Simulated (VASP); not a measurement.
# Zr4S9 in VASP: single point with PBE+D3(BJ)

Aim: the single point of Zr4S9 with PBE+D3(BJ).

Everything below comes from runs of VASP 6.6.1. Logs are shortened: lines on timing, memory, paths and dates and some standing lists are left out, and cuts for length are marked.

**1. The cell of the first run**

The cell holds a slab with vacuum, 13 atoms: a = 7.360 Å, b = 7.360 Å, c = 15.900 Å, α = 90.00°, β = 90.00°, γ = 120.00°.

**2. Single point, PBE+D3(BJ), collinear spin, zero start**

Contents of INCAR:

```
SYSTEM = Zr4S9
PREC = Accurate
ENCUT = 400
EDIFF = 1E-6
ISMEAR = -1
SIGMA = 0.05
LREAL = .False.
LASPH = .True.
NELM = 200
ALGO = Normal
ISIF = 2
LWAVE = .False.
LCHARG = .False.
ISPIN = 2
MAGMOM = 0 0 0 0 0 0 0 0 0 0 0 0 0
LORBIT = 11
LMAXMIX = 4
GGA = PE
IVDW = 12
NBANDS = 67
GGA_COMPAT = .False.
NELMDL = -8
```

Contents of KPOINTS:

```
regular mesh
0
Gamma
  2 2 1
  0 0 0
```

Contents of POSCAR:

```
Zr4S9
1.0
    7.3600000000      0.0000000000      0.0000000000
   -3.6800000000      6.3739470000      0.0000000000
    0.0000000000      0.0000000000     15.9000000000
Zr S
4 9
Direct
   -0.0008293964      0.0233732725      0.1401489308
   -0.0009369449      0.4963233927      0.1398401887
    0.4952765869      0.0080607824      0.1508423270
    0.5027438203      0.5119775863      0.1811905031
    0.3059389338      0.1467528676      0.2434544025
    0.1884710058      0.3542012508      0.0610433333
    0.3045799468      0.6791245676      0.2432788050
    0.1532304173      0.8365937150      0.0577845912
    0.8313433523      0.1757736611      0.2387555346
    0.6472046067      0.3477863873      0.0681544025
    0.8794780076      0.7000853631      0.2443809434
    0.6474080802      0.8196232256      0.0683800000
    0.6416769021      0.5829788042      0.3300418239
```

Potentials or basis: VASP PAW PBE potentials, release 64 (Zr_sv, S).

The run is started by

```console
$ cat potpaw_PBE.64/Zr_sv/POTCAR potpaw_PBE.64/S/POTCAR > POTCAR
$ mpirun -np 1 vasp_std > vasp.out
```

OUTCAR:

```text
SYSTEM = Zr4S9
   PREC = Accurate
   ENCUT = 400
   EDIFF = 1E-6
   ISMEAR = -1
   LREAL = .False.
   LASPH = .True.
   NELM = 200
   ISIF = 2
   ISPIN = 2
   LORBIT = 11
   GGA = PE
   IVDW = 12
   NELMDL = -8
 IVDW          = 12

 ion  position               nearest neighbor table
   1  0.999  0.023  0.140-   6 2.46  12 2.52   8 2.54   5 2.56   9 2.57  11 2.66   2 3.48   3 3.66
                             4 3.71   3 3.71   4 3.77   2 3.88
   2  0.999  0.496  0.140-   6 2.46  10 2.52   8 2.53   7 2.56   9 2.58  11 2.67   1 3.48   3 3.66
                             4 3.71   3 3.71   4 3.77   1 3.88
   3  0.495  0.008  0.151-  10 2.54  12 2.54   9 2.56   5 2.56   7 2.57   8 2.63   2 3.66   1 3.66
                             4 3.71   1 3.71   4 3.71   2 3.71
   4  0.503  0.512  0.181-  13 2.53   7 2.53   5 2.53  11 2.60  12 2.66  10 2.67   6 2.77   2 3.71
                             1 3.71   3 3.71   3 3.71   1 3.77   2 3.77
   5  0.306  0.147  0.243-   4 2.53   1 2.56   3 2.56
   6  0.188  0.354  0.061-   1 2.46   2 2.46   4 2.77
   7  0.305  0.679  0.243-   4 2.53   2 2.56   3 2.57
   8  0.153  0.837  0.058-   2 2.53   1 2.54   3 2.63
   9  0.831  0.176  0.239-   3 2.56   1 2.57   2 2.58
  10  0.647  0.348  0.068-   2 2.52   3 2.54   4 2.67
  11  0.879  0.700  0.244-  13 2.04   4 2.60   1 2.66   2 2.67
  12  0.647  0.820  0.068-   1 2.52   3 2.54   4 2.66
  13  0.642  0.583  0.330-  11 2.04   4 2.53

  LATTYP: Found a hexagonal cell.
 ALAT       =     7.3600000000
 C/A-ratio  =     2.1603260870

  Lattice vectors:

 A1 = (   7.3600000000,   0.0000000000,   0.0000000000)
 A2 = (  -3.6800000000,   6.3739470000,   0.0000000000)
 A3 = (   0.0000000000,   0.0000000000,  15.9000000000)

Analysis of symmetry for initial positions (statically):
=====================================================================
 Subroutine PRICEL returns:
 Original cell was already a primitive cell.

 Routine SETGRP: Setting up the symmetry group for a
 hexagonal supercell.

 Subroutine GETGRP returns: Found  1 space group operations
 (whereof  1 operations were pure point group operations)
 out of a pool of 24 trial point group operations.

The static configuration has the point symmetry C_1 .

Analysis of symmetry for dynamics (positions and initial velocities):
=====================================================================
 Subroutine PRICEL returns:
 Original cell was already a primitive cell.

 Routine SETGRP: Setting up the symmetry group for a
 hexagonal supercell.

 Subroutine GETGRP returns: Found  1 space group operations
 (whereof  1 operations were pure point group operations)
 out of a pool of 24 trial point group operations.

The dynamic configuration has the point symmetry C_1 .

Analysis of structural, dynamic, and magnetic symmetry:
=====================================================================
 Subroutine PRICEL returns:
 Original cell was already a primitive cell.

 Routine SETGRP: Setting up the symmetry group for a
 hexagonal supercell.

 Subroutine GETGRP returns: Found  1 space group operations
 (whereof  1 operations were pure point group operations)
 out of a pool of 24 trial point group operations.

The overall configuration has the point symmetry C_1 .

 Subroutine INISYM returns: Found  1 space group operations
 (whereof  1 operations are pure point group operations),
 and found     1 'primitive' translations

----------------------------------------------------------------------------------------

                                     Primitive cell

  volume of cell :     745.9048

  direct lattice vectors                    reciprocal lattice vectors
     7.360000000  0.000000000  0.000000000     0.135869565  0.078444330  0.000000000
    -3.680000000  6.373947000  0.000000000     0.000000000  0.156888659  0.000000000
     0.000000000  0.000000000 15.900000000     0.000000000  0.000000000  0.062893082

  length of vectors
     7.360000000  7.360000024 15.900000000     0.156888660  0.156888659  0.062893082

  position of ions in fractional coordinates (direct lattice)
     0.999170604  0.023373273  0.140148931
     0.999063055  0.496323393  0.139840189
     0.495276587  0.008060782  0.150842327
     0.502743820  0.511977586  0.181190503
     0.305938934  0.146752868  0.243454402
     0.188471006  0.354201251  0.061043333
     0.304579947  0.679124568  0.243278805
     0.153230417  0.836593715  0.057784591
     0.831343352  0.175773661  0.238755535
     0.647204607  0.347786387  0.068154402
[... 77 lines left out ...]
   ISYM   =      2    0-nonsym 1-usesym 2-fastsym
   POTIM  = 0.5000    time-step for ionic-motion
   TEBEG  =    0.0;   TEEND  =   0.0 temperature during run
   PSTRESS=    0.0 pullay stress
   NELECT =     102.0000    total number of electrons
   NUPDOWN=      -1.0000    fix difference up-down
   EMIN   =  10.00;   EMAX   =-10.00  energy-range for DOS
   EFERMI =   0.00;   METHOD = LEGACY
   ISMEAR =    -1;   SIGMA  =   0.05  broadening in eV -4-tet -1-fermi 0-gaus
   EFERMI_NEDOS =   21; number of points for ismear=-14 and -15
   IALGO  =     38    algorithm
   IMIX   =      4    mixing-type and parameters
     AMIX     =   0.40;   BMIX     =  1.00
     AMIX_MAG =   1.60;   BMIX_MAG =  1.00
  volume/ion in A,a.u.               =      57.38       387.20
  Fermi-wavevector in a.u.,A,eV,Ry     =   0.843426  1.593844  9.678746  0.711368
  Thomas-Fermi vector in A             =   1.958292
   LORBIT       =     11    0 simple, 1 ext, 2 COOP (PROOUT), +10 PAW based schemes
   GGA     = PE    functional components
   LHFCALC =     F    Hartree Fock is set to
   AEXX    =    0.0000 exact exchange contribution
   IVDW    =    12    specifies the selected vdW correction
   LEPSILON=     F    determine dielectric tensor
   LRPA    =     F    only Hartree local field effects (RPA)
 spin polarized calculation
  energy-cutoff  :      400.00
  volume of cell :      745.90
 maximum number of plane-waves:     13552
   NGX = 25   NGY = 25   NGZ = 51

 number of electron     102.0000007 magnetization       0.0000000

 number of electron     102.0000007 magnetization      -0.0000000

 Free energy of the ion-electron system (eV)
  ---------------------------------------------------
  ext. energy  EPLUGINS =         0.00000000
  ---------------------------------------------------
  free energy    TOTEN  =       -88.72595250 eV

  energy without entropy =      -88.72579148  energy(sigma->0) =      -88.72587199

 E-fermi :  -1.2725     XC(G=0):  -4.3476

 val. band max:       -1.6742599911   @ k =   0.5000   0.0000   0.0000
 cond. band min:      -0.8699479078   @ k =   0.0000   0.0000   0.0000
 fundamental gap:      0.8043120833
 Fermi energy:        -1.2724668045

 spin component 1

 k-point     1 :       0.0000    0.0000    0.0000
  band No.  band energies     occupation
      1     -50.9465      1.00000
      2     -50.8587      1.00000
      3     -50.8467      1.00000
      4     -50.7016      1.00000
      5     -29.0906      1.00000
      6     -29.0508      1.00000
[... 253 lines left out ...]
     62       1.5061      0.00000
     63       1.8321      0.00000
 Fermi energy:        -1.2724668045

 spin component 2

 k-point     1 :       0.0000    0.0000    0.0000
  band No.  band energies     occupation
      1     -50.9465      1.00000
      2     -50.8587      1.00000
      3     -50.8467      1.00000
      4     -50.7016      1.00000
      5     -29.0906      1.00000
      6     -29.0508      1.00000
[... 253 lines left out ...]
     62       1.5061      0.00000
     63       1.8321      0.00000
 [bands above 63 left out]

------------------------ aborting loop because EDIFF is reached ----------------------------------------

 Edisp (eV)   -3.24244

 E8    (eV) :    -1.4498

  FORCE on cell =-STRESS in cart. coord.  units (eV):
  Direction    XX          YY          ZZ          XY          YZ          ZX
  --------------------------------------------------------------------------------------
  -------------------------------------------------------------------------------------
  Total       2.28876     2.70795    -0.30138    -0.34825    -0.03344     0.12660
  in kB       4.91617     5.81658    -0.64734    -0.74802    -0.07182     0.27192
  external pressure =        3.36 kB  Pullay stress =        0.00 kB

 VOLUME and BASIS-vectors are now :
 -----------------------------------------------------------------------------
  energy-cutoff  :      400.00
  volume of cell :      745.90
      direct lattice vectors                 reciprocal lattice vectors
     7.360000000  0.000000000  0.000000000     0.135869565  0.078444330  0.000000000
    -3.680000000  6.373947000  0.000000000     0.000000000  0.156888659  0.000000000
     0.000000000  0.000000000 15.900000000     0.000000000  0.000000000  0.062893082

 POSITION                                       TOTAL-FORCE (eV/Angst)
 -----------------------------------------------------------------------------------
      7.26788      0.14898      2.22837        -0.003866     -0.020929      0.014946
      5.52663      3.16354      2.22346        -0.010820     -0.004956      0.022318
      3.61557      0.05138      2.39839         0.019526      0.009584      0.014409
      1.81612      3.26332      2.88093         0.011241      0.001189      0.013691
      1.71166      0.93540      3.87092         0.000231     -0.029163     -0.001179
      0.08369      2.25766      0.97059        -0.012834      0.003857     -0.013955
     -0.25747      4.32870      3.86813        -0.002703      0.024560      0.006087
     -1.95089      5.33240      0.91878         0.014534      0.028210     -0.021256
      5.47184      1.12037      3.79621        -0.004918     -0.004020      0.005148
      3.48357      2.21677      1.08365        -0.010924      0.002687     -0.007480
      3.89664      4.46231      3.88566        -0.075337     -0.057125      0.090201
      1.74871      5.22423      1.08724        -0.002779      0.005553     -0.020891
      2.57738      3.71588      5.24767         0.078647      0.040555     -0.102037
 -----------------------------------------------------------------------------------
    total drift:                               -0.000195     -0.000167     -0.000516

  FREE ENERGIE OF THE ION-ELECTRON SYSTEM (eV)
  ---------------------------------------------------
  free  energy   TOTEN  =       -91.9683880402 eV

  energy  without entropy=      -91.9682270163  energy(sigma->0) =      -91.96830753

 total charge

# of ion       s       p       d       tot
------------------------------------------
    1        2.178   6.022   1.482   9.683
    2        2.178   6.022   1.483   9.684
    3        2.170   6.023   1.431   9.624
    4        2.161   6.009   1.511   9.681
    5        1.348   2.420   0.000   3.768
    6        1.349   2.417   0.000   3.766
    7        1.348   2.420   0.000   3.768
    8        1.341   2.424   0.000   3.765
    9        1.344   2.412   0.000   3.755
   10        1.342   2.421   0.000   3.763
   11        1.340   2.383   0.000   3.723
   12        1.342   2.421   0.000   3.764
   13        1.374   2.297   0.000   3.671
--------------------------------------------------
tot         20.815  45.692   5.908  72.415

 magnetization (x)

# of ion       s       p       d       tot
------------------------------------------
    1       -0.000  -0.000  -0.000  -0.000
    2       -0.000  -0.000  -0.000  -0.000
    3       -0.000   0.000   0.000   0.000
    4       -0.000  -0.000   0.000   0.000
    5        0.000  -0.000   0.000  -0.000
    6        0.000   0.000   0.000   0.000
    7        0.000   0.000   0.000   0.000
    8        0.000  -0.000   0.000  -0.000
    9        0.000   0.000   0.000   0.000
   10        0.000  -0.000   0.000   0.000
   11        0.000   0.000   0.000   0.000
   12        0.000   0.000   0.000   0.000
   13        0.000   0.000   0.000   0.000
--------------------------------------------------
tot         -0.000   0.000   0.000   0.000
```

Wall time 15 min (1 thread of Oxide Virtual Turin-like, shared host); peak memory 0.78 GiB.

Results:

```
Free energy                                           : -91.9684 eV
Largest force                                         : 0.135 eV/Å
Band gap on the k mesh                                : 0.80 eV (least direct gap 0.94 eV)
Net moment                                            : 0.00 μB per cell
Valence electrons inside the program's atomic spheres : Zr 9.68, 9.62 (each value once); S 3.77, 3.75, 3.76, 3.72, 3.67 (each value once)
Dispersion energy per atom                            : -0.249 eV
```

Forces on the atoms (eV/Å):
```
Zr  -0.004 -0.021  0.015
Zr  -0.011 -0.005  0.022
Zr   0.020  0.010  0.014
Zr   0.011  0.001  0.014
S    0.000 -0.029 -0.001
S   -0.013  0.004 -0.014
S   -0.003  0.025  0.006
S    0.015  0.028 -0.021
S   -0.005 -0.004  0.005
S   -0.011  0.003 -0.007
S   -0.075 -0.057  0.090
S   -0.003  0.006 -0.021
S    0.079  0.041 -0.102
```

Levels at points of the mesh, in eV from the valence-band top:
Spin up:
```tsv
k point	band 49	band 50	band 51	band 52	band 53	band 54
(0.00, 0.00, 0.00)	-0.70	-0.65	-0.34	0.80	1.00	1.22
(0.50, 0.00, 0.00)	-0.91	-0.46	0.00	0.94	1.25	1.86
(0.00, 0.50, 0.00)	-0.93	-0.83	-0.17	1.10	1.39	1.65
(0.50, 0.50, 0.00)	-0.93	-0.83	-0.16	1.10	1.39	1.65
```
Spin down:
```tsv
k point	band 47	band 48	band 49	band 50	band 51	band 52	band 53	band 54	band 55	band 56
(0.00, 0.00, 0.00)	-1.35	-1.17	-0.70	-0.65	-0.34	0.80	1.00	1.22	1.45	1.60
(0.50, 0.00, 0.00)	-1.42	-1.25	-0.91	-0.46	0.00	0.94	1.25	1.86	2.08	2.31
(0.00, 0.50, 0.00)	-1.26	-1.17	-0.93	-0.83	-0.17	1.10	1.39	1.65	1.85	2.00
(0.50, 0.50, 0.00)	-1.26	-1.16	-0.93	-0.83	-0.16	1.10	1.39	1.65	1.85	2.00
```

Caveat: the k points lie up to 0.49 Å⁻¹ apart; there is no dipole correction, which matters where the two faces differ.
